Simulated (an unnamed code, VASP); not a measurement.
One calculation of GeSb4Te4, two programs

The input INCAR:

```
SYSTEM = GeSb4Te4
PREC = Accurate ; ENCUT = 500
EDIFF = 1E-7 ; ISMEAR = 0
SIGMA = 0.1 ; LREAL = .FALSE.
LASPH = .TRUE. ; NELM = 120
ALGO = Normal ; ISIF = 3
LWAVE = .FALSE. ; LCHARG = .FALSE.
GGA = PS ; IBRION = 2
NSW = 100 ; EDIFFG = -0.005
GGA_COMPAT = .FALSE. ; NELMIN = 4
```

The input KPOINTS:

```
Automatic mesh
0
G
  12 12 2
  0 0 0
```

Contents of POSCAR:

```
GeSb4Te4
1.0
    4.2666098394      0.0000000000      0.0000000000
   -2.1333049197      3.6949925090      0.0000000000
    0.0000000000      0.0000000000     17.0067075981
Ge Sb Te
1 4 4
Direct
    0.0000000000      0.0000000000      0.0000000000
    0.3333333333      0.6666666667      0.5458633034
    0.6666666667      0.3333333333      0.4541366966
    0.6666666667      0.3333333333      0.7873570154
    0.3333333333      0.6666666667      0.2126429846
    0.3333333333      0.6666666667      0.9032211151
    0.6666666667      0.3333333333      0.0967788849
    0.0000000000      0.0000000000      0.6867444058
    0.0000000000      0.0000000000      0.3132555942
```

Input for the unnamed code:

```yaml
crystal:
  lattice:
    - [4.2666098041, 0.0, 0.0]
    - [-2.133304902, 3.6949924784, 0.0]
    - [0.0, 0.0, 17.0067078253]
  atoms:
    - { symbol: Ge, position: [0.0, 0.0, 0.0] }
    - { symbol: Sb, position: [0.3333333333, 0.6666666667, 0.5458633004] }
    - { symbol: Sb, position: [0.6666666667, 0.3333333333, 0.4541366996] }
    - { symbol: Sb, position: [0.6666666667, 0.3333333333, 0.7873570019] }
    - { symbol: Sb, position: [0.3333333333, 0.6666666667, 0.2126429981] }
    - { symbol: Te, position: [0.3333333333, 0.6666666667, 0.903221121] }
    - { symbol: Te, position: [0.6666666667, 0.3333333333, 0.096778879] }
    - { symbol: Te, position: [0.0, 0.0, 0.6867444036] }
    - { symbol: Te, position: [0.0, 0.0, 0.3132555964] }
basis:
  ecutwfc: 420
kpoints:
  mp_grid: { grid: [12, 12, 2] }
hamiltonian:
  xc: pbesol
scf:
  occupations: { method: gaussian, width: 0.1 }
output:
  forces: true
  stress: true
  eigenvalues: true
relax:
  adjacent_minimum: "off"
  f_tol: 0.005
  max_steps: 80
  cell: { stress_tol: 0.05 }
```

Alike in both runs: task relaxation of cell and atoms; functional PBEsol; k mesh 12 × 12 × 2; occupations gaussian, width 0.1 eV; no spin polarisation.

```csv
,VASP,unnamed code
version,VASP 6.6.1,unnamed code
potentials or method,"VASP PAW PBE potentials, release 64 (Ge_d, Sb, Te)","scalar-relativistic, plane waves, PAW"
plane-wave cutoff (eV),500,420
valence electrons in the cell,58,138
```

```tsv
	VASP	unnamed code	unnamed code less VASP
gap on the k mesh at the Fermi level, each at its own relaxed structure (eV)	none	none	-
relaxed volume (Å³/atom)	29.79	29.79	-0.004
relaxed length of the cell vector where the two differ most in proportion (Å)	16.982	17.007	+0.0249
```

VASP's potentials were made for PBE, not for PBEsol. A gap of «none» marks a metal or a gap that the smearing closes. VASP's potentials hold 58 valence electrons a cell and the unnamed code's 138, so a difference there can come from the potentials and not from the codes.

Neither program's run includes spin-orbit coupling.

Time and hardware:

- unnamed code: 16 s of wall time on 4 threads of an Intel Xeon 6975P-C (Granite Rapids), started by `dft run input.yaml --threads 4 --pin off --max-ram 12288MiB --backend cpu --events-out ev --progress --plain --runs-dir out`.

Each time is that of a single run on a shared host, so it is rough. The unnamed code's time covers its whole relaxation, of 2 steps. The unnamed code was a development build. These times show the scale of the cost.
